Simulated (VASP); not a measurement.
# Al2O3 in VASP: a series of runs

Al2O3 is run at these levels: PBE+D3(BJ); tasks: single point.

All numbers are computed with VASP 6.6.1; they aren't measurements. Logs are shortened: lines on timing, memory, paths and dates and some standing lists are left out, and cuts for length are marked.

## Step 1: The cell of the first run

The cell holds a slab with vacuum, 30 atoms: a = 4.781 Å, b = 4.781 Å, c = 26.529 Å, α = 90.00°, β = 90.00°, γ = 120.00°.

## Step 2: Single point, PBE+D3(BJ)

The input, INCAR:

```
SYSTEM = Al2O3
ALGO = Normal
DIPOL = 0.5 0.5 0.500
EDIFF = 1E-6
ENCUT = 520
GGA = PE
GGA_COMPAT = .FALSE.
IDIPOL = 3
ISIF = 2
ISMEAR = 0
IVDW = 12
LASPH = .TRUE.
LCHARG = .TRUE.
LDIPOL = .TRUE.
LELF = .TRUE.
LREAL = .FALSE.
LVACPOTAV = .TRUE.
LVHAR = .TRUE.
LWAVE = .FALSE.
NBANDS = 93
NELM = 120
NELMDL = -8
PREC = Accurate
SIGMA = 0.03
```

The input, KPOINTS:

```
k-points
0
G
  4 4 1
  0 0 0
```

The input, POSCAR:

```
Al2O3
1.0
    4.7812180516      0.0000000000      0.0000000000
   -2.3906090258      4.1406562937      0.0000000000
    0.0000000000      0.0000000000     26.5293920033
Al O
12 18
Direct
    0.3333333333      0.6666666667      0.2910347772
    1.0000000000      0.0000000000      0.3283091284
    0.6666666667      0.3333333333      0.3383729868
    0.3333333333      0.6666666667      0.4100193235
    0.0000000000      0.0000000000      0.4268229674
    0.6666666667      0.3333333333      0.4901198123
    0.3333333333      0.6666666667      0.5098801689
    0.0000000000      0.0000000000      0.5731769828
    0.6666666667      0.3333333333      0.5899806918
    0.3333333333      0.6666666667      0.6616269662
    0.0000000000      0.0000000000      0.6716908348
    0.6666666667      0.3333333333      0.7089654262
    0.6826324301      0.0260729403      0.2950634383
    0.9739270597      0.6565594898      0.2950634383
    0.3434405102      0.3173675699      0.2950634383
    1.0007073957      0.3119049255      0.3765754631
    0.6880950745      0.6888024702      0.3765754631
    0.3111975298     -0.0007073957      0.3765754631
    0.3319056226      0.3594058695      0.4591009421
    0.6405941305      0.9724997531      0.4591009421
    0.0275002469      0.6680943774      0.4591009421
    0.6680943887      0.6405941085      0.5408990394
    0.3594058915      0.0275002802      0.5408990394
    0.9724997198      0.3319056113      0.5408990394
   -0.0007072708      0.6880952060      0.6234245090
    0.3119047940      0.3111975231      0.6234245090
    0.6888024769      0.0007072708      0.6234245090
    0.3173676061      0.9739271095      0.7049365861
    0.0260728905      0.3434404965      0.7049365861
    0.6565595035      0.6826323939      0.7049365861
```

Potentials or basis: VASP PAW PBE potentials, release 64 (Al, O).

Run with:

```sh
> cat potpaw_PBE.64/Al/POTCAR potpaw_PBE.64/O/POTCAR > POTCAR
> mpirun -np 1 vasp_std > vasp.out
```

OUTCAR:

```text
SYSTEM = Al2O3
   EDIFF = 1E-6
   ENCUT = 520
   GGA = PE
   ISIF = 2
   ISMEAR = 0
   IVDW = 12
   LASPH = .TRUE.
   LREAL = .FALSE.
   NELM = 120
   NELMDL = -8
   PREC = Accurate
 IVDW          = 12

 ion  position               nearest neighbor table
   1  0.333  0.667  0.291-  14 1.70  13 1.70  15 1.70   2 2.93   2 2.93   2 2.93   3 3.03   3 3.03
                             3 3.03   4 3.16
   2  0.000  0.000  0.328-  14 1.81  15 1.81  13 1.81  16 1.96  17 1.96  18 1.96   5 2.61   3 2.77
                             3 2.77   3 2.77   1 2.93   1 2.93   1 2.93
   3  0.667  0.333  0.338-  13 1.90  14 1.90  15 1.90  16 1.94  18 1.94  17 1.94   2 2.77   2 2.77
                             2 2.77   1 3.03   1 3.03   1 3.03   4 3.35   4 3.35   4 3.35
   4  0.333  0.667  0.410-  18 1.87  16 1.87  17 1.87  21 1.96  20 1.96  19 1.96   7 2.65   5 2.80
                             5 2.80   5 2.80   1 3.16   3 3.35   3 3.35   3 3.35
   5  0.000  0.000  0.427-  19 1.86  21 1.86  20 1.86  16 2.00  17 2.00  18 2.00   2 2.61   4 2.80
                             4 2.80   4 2.80   6 3.23   6 3.23   6 3.23
   6  0.667  0.333  0.490-  20 1.86  21 1.86  19 1.86  24 1.99  23 1.99  22 1.99   9 2.65   7 2.81
                             7 2.81   7 2.81   5 3.23   5 3.23   5 3.23
   7  0.333  0.667  0.510-  23 1.86  24 1.86  22 1.86  21 1.99  20 1.99  19 1.99   4 2.65   6 2.81
                             6 2.81   6 2.81   8 3.23   8 3.23   8 3.23
   8  0.000  0.000  0.573-  22 1.86  24 1.86  23 1.86  27 2.00  26 2.00  25 2.00  11 2.61   9 2.80
                             9 2.80   9 2.80   7 3.23   7 3.23   7 3.23
   9  0.667  0.333  0.590-  25 1.87  27 1.87  26 1.87  24 1.96  23 1.96  22 1.96   6 2.65   8 2.80
                             8 2.80   8 2.80  12 3.16  10 3.35  10 3.35  10 3.35
  10  0.333  0.667  0.662-  28 1.90  29 1.90  30 1.90  25 1.94  27 1.94  26 1.94  11 2.77  11 2.77
                            11 2.77  12 3.03  12 3.03  12 3.03   9 3.35   9 3.35   9 3.35
  11  0.000  0.000  0.672-  29 1.81  30 1.81  28 1.81  27 1.96  26 1.96  25 1.96   8 2.61  10 2.77
                            10 2.77  10 2.77  12 2.93  12 2.93  12 2.93
  12  0.667  0.333  0.709-  28 1.70  30 1.70  29 1.70  11 2.93  11 2.93  11 2.93  10 3.03  10 3.03
                            10 3.03   9 3.16
  13  0.683  0.026  0.295-   1 1.70   2 1.81   3 1.90
  14  0.974  0.657  0.295-   1 1.70   2 1.81   3 1.90
  15  0.343  0.317  0.295-   1 1.70   2 1.81   3 1.90
  16  0.001  0.312  0.377-   4 1.87   3 1.94   2 1.96   5 2.00
  17  0.688  0.689  0.377-   4 1.87   3 1.94   2 1.96   5 2.00
  18  0.311  0.999  0.377-   4 1.87   3 1.94   2 1.96   5 2.00
  19  0.332  0.359  0.459-   6 1.86   5 1.86   4 1.96   7 1.99
  20  0.641  0.972  0.459-   6 1.86   5 1.86   4 1.96   7 1.99
  21  0.028  0.668  0.459-   6 1.86   5 1.86   4 1.96   7 1.99
  22  0.668  0.641  0.541-   7 1.86   8 1.86   9 1.96   6 1.99
  23  0.359  0.028  0.541-   7 1.86   8 1.86   9 1.96   6 1.99
  24  0.972  0.332  0.541-   7 1.86   8 1.86   9 1.96   6 1.99
  25  0.999  0.688  0.623-   9 1.87  10 1.94  11 1.96   8 2.00
  26  0.312  0.311  0.623-   9 1.87  10 1.94  11 1.96   8 2.00
  27  0.689  0.001  0.623-   9 1.87  10 1.94  11 1.96   8 2.00
  28  0.317  0.974  0.705-  12 1.70  11 1.81  10 1.90
  29  0.026  0.343  0.705-  12 1.70  11 1.81  10 1.90
  30  0.657  0.683  0.705-  12 1.70  11 1.81  10 1.90

  LATTYP: Found a hexagonal cell.
 ALAT       =     4.7812180516
 C/A-ratio  =     5.5486680835

  Lattice vectors:

 A1 = (   4.7812180516,   0.0000000000,   0.0000000000)
 A2 = (  -2.3906090258,   4.1406562937,   0.0000000000)
 A3 = (   0.0000000000,   0.0000000000,  26.5293920033)

Analysis of symmetry for initial positions (statically):
=====================================================================
 Subroutine PRICEL returns:
 Original cell was already a primitive cell.

 Routine SETGRP: Setting up the symmetry group for a
 hexagonal supercell.

 Subroutine GETGRP returns: Found  6 space group operations
 (whereof  6 operations were pure point group operations)
 out of a pool of 24 trial point group operations.

The static configuration has the point symmetry S_6 .

Analysis of symmetry for dynamics (positions and initial velocities):
=====================================================================
 Subroutine PRICEL returns:
 Original cell was already a primitive cell.

 Routine SETGRP: Setting up the symmetry group for a
 hexagonal supercell.

 Subroutine GETGRP returns: Found  6 space group operations
 (whereof  6 operations were pure point group operations)
 out of a pool of 24 trial point group operations.

The dynamic configuration has the point symmetry S_6 .

 Subroutine INISYM returns: Found  6 space group operations
 (whereof  6 operations are pure point group operations),
 and found     1 'primitive' translations

----------------------------------------------------------------------------------------

                                     Primitive cell

  volume of cell :     525.2125

  direct lattice vectors                    reciprocal lattice vectors
     4.781218052  0.000000000  0.000000000     0.209151724  0.120753804  0.000000000
    -2.390609026  4.140656294  0.000000000     0.000000000  0.241507609  0.000000000
[... 71 lines left out ...]

 KPOINTS: k-points

Automatic generation of k-mesh.
 Grid dimensions read from file:
 generate k-points for:    4    4    1

 Generating k-lattice:

  Cartesian coordinates                     Fractional coordinates (reciprocal lattice)
     0.052287931  0.030188451  0.000000000     0.250000000  0.000000000  0.000000000
     0.000000000  0.060376902  0.000000000     0.000000000  0.250000000  0.000000000
     0.000000000  0.000000000  0.037694041     0.000000000  0.000000000  1.000000000

  Length of vectors
     0.060376902  0.060376902  0.037694041

  Shift w.r.t. Gamma in fractional coordinates (k-lattice)
     0.000000000  0.000000000  0.000000000

 Subroutine IBZKPT returns following result:
 ===========================================

 Found      4 irreducible k-points:

 Following reciprocal coordinates:
            Coordinates               Weight
  0.000000  0.000000  0.000000      1.000000
  0.250000  0.000000  0.000000      6.000000
  0.500000  0.000000  0.000000      3.000000
  0.250000  0.250000  0.000000      6.000000
   k-points           NKPTS =      4   k-points in BZ     NKDIM =      4   number of bands    NBANDS=     93
   number of dos      NEDOS =    301   number of ions     NIONS =     30
   total plane-waves  NPLWV = 259200
   dimension x,y,z NGX =    36 NGY =   36 NGZ =  200
   dimension x,y,z NGXF=    72 NGYF=   72 NGZF=  400
   ions per type =              12  18
   NGX,Y,Z   is equivalent  to a cutoff of  12.52, 12.52, 12.53 a.u.
   NGXF,Y,Z  is equivalent  to a cutoff of  25.03, 25.03, 25.07 a.u.
 SYSTEM =  Al2O3
   PREC   = accura    normal or accurate (medium, high low for compatibility)
   ISTART =      0    job   : 0-new  1-cont  2-samecut
   ICHARG =      2    charge: 1-file 2-atom 10-const
   ISPIN  =      1    spin polarized calculation?
   LNONCOLLINEAR =      F non collinear calculations
   LSORBIT =      F    spin-orbit coupling
   LASPH  =      T    aspherical Exc in radial PAW
   ENCUT  =  520.0 eV  38.22 Ry    6.18 a.u.   8.89  8.89 49.33*2*pi/ulx,y,z
   NELM   =    120;   NELMIN=  2; NELMDL= -8     # of ELM steps
   EDIFF  = 0.1E-05   stopping-criterion for ELM
   LREAL  =      F    real-space projection
   EDIFFG = 0.1E-04   stopping-criterion for IOM
   NSW    =      0    number of steps for IOM
   IBRION =     -1    ionic relax: 0-MD 1-quasi-New 2-CG
   NFREE  =      0    steps in history (QN), initial steepest desc. (CG)
   ISIF   =      2    stress and relaxation
   ISYM   =      2    0-nonsym 1-usesym 2-fastsym
   POTIM  = 0.5000    time-step for ionic-motion
   TEBEG  =    0.0;   TEEND  =   0.0 temperature during run
   PSTRESS=    0.0 pullay stress
   NELECT =     144.0000    total number of electrons
   NUPDOWN=      -1.0000    fix difference up-down
   EMIN   =  10.00;   EMAX   =-10.00  energy-range for DOS
   EFERMI =   0.00;   METHOD = LEGACY
   ISMEAR =     0;   SIGMA  =   0.03  broadening in eV -4-tet -1-fermi 0-gaus
   EFERMI_NEDOS =   21; number of points for ismear=-14 and -15
   IALGO  =     38    algorithm
   IMIX   =      4    mixing-type and parameters
     AMIX     =   0.40;   BMIX     =  1.00
     AMIX_MAG =   1.60;   BMIX_MAG =  1.00
  volume/ion in A,a.u.               =      17.51       118.14
  Fermi-wavevector in a.u.,A,eV,Ry     =   1.063532  2.009784 15.389560  1.131101
  Thomas-Fermi vector in A             =   2.199020
   LORBIT       =      0    0 simple, 1 ext, 2 COOP (PROOUT), +10 PAW based schemes
   GGA     = PE    functional components
   LHFCALC =     F    Hartree Fock is set to
   AEXX    =    0.0000 exact exchange contribution
   IVDW    =    12    specifies the selected vdW correction
   LEPSILON=     F    determine dielectric tensor
   LRPA    =     F    only Hartree local field effects (RPA)
 non-spin polarized calculation
 Gauss-broadening in eV      SIGMA  =   0.03
  energy-cutoff  :      520.00
  volume of cell :      525.21
 maximum number of plane-waves:     14195
 NGX is ok and might be reduce to    36
   NGX = 17   NGY = 17   NGZ = 99

 dipolmoment           0.000000      0.000000     -0.000000 electrons x Angstroem

 number of electron     143.9999994 magnetization

 dipolmoment           0.000000      0.000000      0.000004 electrons x Angstroem

 Free energy of the ion-electron system (eV)
  ---------------------------------------------------
  ext. energy  EPLUGINS =         0.00000000
  ---------------------------------------------------
  free energy    TOTEN  =      -220.40231019 eV

  energy without entropy =     -220.40231019  energy(sigma->0) =     -220.40231019

 E-fermi :  -0.1979     XC(G=0):  -6.1990

 val. band max:       -0.4056294934   @ k =   0.0000   0.0000   0.0000
 cond. band min:       4.4436271256   @ k =   0.0000   0.0000   0.0000
 fundamental gap:      4.8492566190
 Fermi energy:        -0.1978644790

 k-point     1 :       0.0000    0.0000    0.0000
  band No.  band energies     occupation
      1     -19.5291      2.00000
      2     -19.1677      2.00000
      3     -18.7636      2.00000
      4     -18.1923      2.00000
      5     -17.5417      2.00000
      6     -17.3323      2.00000
[... 337 lines left out ...]
     83       8.9868      0.00000
     84       9.1427      0.00000
 [bands above 84 left out]

------------------------ aborting loop because EDIFF is reached ----------------------------------------

 Edisp (eV)   -5.95474

 E8    (eV) :    -2.2990

  FORCE on cell =-STRESS in cart. coord.  units (eV):
  Direction    XX          YY          ZZ          XY          YZ          ZX
  --------------------------------------------------------------------------------------
  -------------------------------------------------------------------------------------
  Total      10.79833    10.79833     0.26919    -0.00000     0.00000     0.00000
  in kB      32.94064    32.94064     0.82118    -0.00000     0.00000     0.00000
  external pressure =       22.23 kB  Pullay stress =        0.00 kB

 VOLUME and BASIS-vectors are now :
 -----------------------------------------------------------------------------
  energy-cutoff  :      520.00
  volume of cell :      525.21
      direct lattice vectors                 reciprocal lattice vectors
     4.781218052  0.000000000  0.000000000     0.209151724  0.120753804  0.000000000
    -2.390609026  4.140656294  0.000000000     0.000000000  0.241507609  0.000000000
     0.000000000  0.000000000 26.529392003     0.000000000  0.000000000  0.037694041

 POSITION                                       TOTAL-FORCE (eV/Angst)
 -----------------------------------------------------------------------------------
     -0.00000      2.76044      7.72098         0.000000     -0.000000     -0.039813
      0.00000      0.00000      8.70984         0.000000     -0.000000     -0.065025
      2.39061      1.38022      8.97683         0.000000     -0.000000     -0.007954
     -0.00000      2.76044     10.87756         0.000000     -0.000000      0.006438
      0.00000      0.00000     11.32335         0.000000     -0.000000      0.044006
      2.39061      1.38022     13.00258         0.000000     -0.000000     -0.003404
[... 22 lines left out ...]
     -0.69637      1.42207     18.70154         0.034519     -0.010760      0.000147
      1.50725      2.82655     18.70154        -0.007941      0.035275      0.000147
 -----------------------------------------------------------------------------------
    total drift:                               -0.000002      0.000001      0.002011

  FREE ENERGIE OF THE ION-ELECTRON SYSTEM (eV)
  ---------------------------------------------------
  free  energy   TOTEN  =      -226.3570525660 eV

  energy  without entropy=     -226.3570525660  energy(sigma->0) =     -226.35705257

 vacuum level on the upper side and lower side of the slab         6.130         6.130
```

Run time: 13 min. Hardware: 1 thread of Oxide Virtual Turin-like, shared host; peak memory 0.57 GiB.

What came out:

```
Free energy                : -226.3571 eV
Largest force              : 0.065 eV/Å
Band gap on the k mesh     : 4.85 eV
Dispersion energy per atom : -0.198 eV
```

Forces in eV/Å, atoms in the order of the input:
```
Al   0.000  0.000 -0.040
Al   0.000  0.000 -0.065
Al   0.000  0.000 -0.008
Al   0.000  0.000  0.006
Al   0.000  0.000  0.044
Al   0.000  0.000 -0.003
Al   0.000  0.000  0.003
Al   0.000  0.000 -0.044
Al   0.000  0.000 -0.006
Al   0.000  0.000  0.008
Al   0.000  0.000  0.065
Al   0.000  0.000  0.040
O    0.027  0.025  0.000
O   -0.035  0.011  0.000
O    0.008 -0.035  0.000
O   -0.002 -0.005  0.011
O    0.005  0.001  0.011
O   -0.003  0.004  0.011
O   -0.002 -0.001 -0.003
O    0.002 -0.001 -0.003
O    0.000  0.002 -0.003
O    0.002  0.001  0.003
O   -0.002  0.001  0.003
O    0.000 -0.002  0.003
O    0.002  0.005 -0.011
O   -0.005 -0.001 -0.011
O    0.003 -0.004 -0.011
O   -0.027 -0.025  0.000
O    0.035 -0.011  0.000
O   -0.008  0.035  0.000
```

## Step 3: Single point, PBE+D3(BJ)

The input, INCAR:

```
PREC     = Accurate       # precision mode
ENCUT    = 520            # plane-wave cutoff, eV
EDIFF    = 1E-6           # SCF threshold, eV
ISMEAR   = 0              # smearing method
SIGMA    = 0.03           # smearing width, eV
LREAL    = F              # projectors in reciprocal space
LASPH    = T              # aspherical terms in the spheres
NELM     = 120            # most SCF steps
ALGO     = Normal         # electronic algorithm
ISIF     = 2              # what is computed and relaxed
LWAVE    = F              # write WAVECAR
LCHARG   = F              # write CHGCAR
LDIPOL   = T            
IDIPOL   = 3            
DIPOL    = 0.5 0.5 0.500
GGA      = PE             # functional
IVDW     = 12             # dispersion correction
NBANDS   = 93             # bands
GGA_COMPAT= F            
NELMDL   = -8
```

The input, KPOINTS:

```
Automatic mesh
0
Gamma
  6 6 1
```

The input, POSCAR:

```
Al2O3
1.0
    4.7812180516      0.0000000000      0.0000000000
   -2.3906090258      4.1406562937      0.0000000000
    0.0000000000      0.0000000000     26.5293920033
Al O
12 18
Direct
    0.3333333333      0.6666666667      0.2909543385
    1.0000000000      0.0000000000      0.3281510224
    0.6666666667      0.3333333333      0.3383078661
    0.3333333333      0.6666666667      0.4099859066
    0.0000000000      0.0000000000      0.4268206575
    0.6666666667      0.3333333333      0.4901379047
    0.3333333333      0.6666666667      0.5098620982
    0.0000000000      0.0000000000      0.5731793448
    0.6666666667      0.3333333333      0.5900140984
    0.3333333333      0.6666666667      0.6616921224
    0.0000000000      0.0000000000      0.6718489818
    0.6666666667      0.3333333333      0.7090456741
    0.6828096725      0.0261822223      0.2949092720
    0.9738177777      0.6566274502      0.2949092720
    0.3433725498      0.3171903275      0.2949092720
    1.0006780225      0.3118376734      0.3765264896
    0.6881623266      0.6888403491      0.3765264896
    0.3111596509     -0.0006780225      0.3765264896
    0.3318966008      0.3594256645      0.4590899523
    0.6405743355      0.9724709363      0.4590899523
    0.0275290637      0.6681033992      0.4590899523
    0.6681033996      0.6405743333      0.5409100479
    0.3594256667      0.0275290662      0.5409100479
    0.9724709338      0.3318966004      0.5409100479
   -0.0006780070      0.6881623404      0.6234735092
    0.3118376596      0.3111596525      0.6234735092
    0.6888403475      0.0006780070      0.6234735092
    0.3171903427      0.9738177840      0.7050907240
    0.0261822160      0.3433725587      0.7050907240
    0.6566274413      0.6828096573      0.7050907240
```

Potentials or basis: VASP PAW PBE potentials, release 64 (Al, O).

Run with:

```sh
> cat potpaw_PBE.64/Al/POTCAR potpaw_PBE.64/O/POTCAR > POTCAR
> mpirun -np 1 vasp_std > vasp.out
```

Wall time 22 min (1 thread of Oxide Virtual Turin-like, shared host); peak memory 0.64 GiB.

The run converged. Its results:

- Free energy: -226.3582 eV
- Largest force: 0.044 eV/Å
- Band gap on the k mesh: 4.85 eV
- Dispersion energy per atom: -0.198 eV

Forces on the atoms (eV/Å):
```
Al   0.000  0.000 -0.044
Al   0.000  0.000 -0.028
Al   0.000  0.000 -0.013
Al   0.000  0.000 -0.005
Al   0.000  0.000  0.015
Al   0.000  0.000 -0.009
Al   0.000  0.000  0.009
Al   0.000  0.000 -0.015
Al   0.000  0.000  0.005
Al   0.000  0.000  0.013
Al   0.000  0.000  0.028
Al   0.000  0.000  0.044
O    0.010  0.016  0.018
O   -0.019  0.000  0.018
O    0.009 -0.016  0.018
O   -0.002  0.002  0.001
O   -0.001 -0.003  0.001
O    0.003  0.001  0.001
O    0.001 -0.002 -0.001
O    0.001  0.002 -0.001
O   -0.003  0.000 -0.001
O   -0.001  0.002  0.001
O   -0.001 -0.002  0.001
O    0.003  0.000  0.001
O    0.002 -0.002 -0.001
O    0.001  0.003 -0.001
O   -0.003 -0.001 -0.001
O   -0.010 -0.016 -0.018
O    0.019  0.000 -0.018
O   -0.009  0.016 -0.018
```

Levels at points of the mesh, in eV from the valence-band top:
| k point | band 70 | band 71 | band 72 | band 73 | band 74 | band 75 |
| --- | --- | --- | --- | --- | --- | --- |
| (0.00, 0.00, 0.00) | -0.02 | 0.00 | 0.00 | 4.85 | 4.93 | 6.35 |
| (0.50, 0.00, 0.00) | -0.22 | -0.14 | -0.08 | 5.97 | 5.97 | 7.96 |
